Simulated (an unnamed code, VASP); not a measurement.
# One calculation of AgBr, two programs

```
Ag Br
1.0
     0.00000    2.88605    2.91491
     2.88605    0.00000    2.91491
     2.88605    2.88605    0.00000
Ag Br
1 1
Cartesian
  2.8861 2.8861 2.9149
  0.0000 0.0000 0.0000
```

Change from the starting cell: zz strain of +1 %, PAW files.

Alike in both runs: task electric field gradients; functional PBE; k mesh 7 × 7 × 7; occupations fermi-dirac, width 0.03 eV; no spin polarisation.

|  | VASP | unnamed code |
| --- | --- | --- |
| version | VASP 6.6.1 | unnamed code |
| potentials or method | VASP PAW PBE potentials, release 64 (Ag, Br) | PAW with the unnamed code's default frozen-core files, scalar-relativistic |
| plane-wave cutoff (eV) | 400 | 420 |
| valence electrons in the cell | 18 | 26 |

The unnamed code gave:

* pressure (GPa): 1.1
* traceless stress, the component that is largest in VASP (GPa): -0.19
* size of Vzz on the site where it differs most (V/Å²): 4.5

Q: What did VASP give for the same quantities?

A: Pressure (GPa): 0.8; traceless stress, the component that is largest in VASP (GPa): -0.19; size of Vzz on the site where it differs most (V/Å²): 5.4.

VASP's potentials hold 18 valence electrons a cell and the unnamed code's 26, so a difference there can come from the potentials and not from the codes.

Time and hardware:

- unnamed code: 2.2 s of wall time on 1 thread of an Intel Xeon 6975P-C (Granite Rapids), started by `dft run input.yaml --threads 1 --pin off --max-ram 3072MiB --backend cpu --events-out ev --progress --plain --runs-dir out`.

Each run was timed once on a host shared with other jobs, which can slow it. A run may also have computed things that aren't shown. The unnamed code was a development build. These times show the scale of the cost.
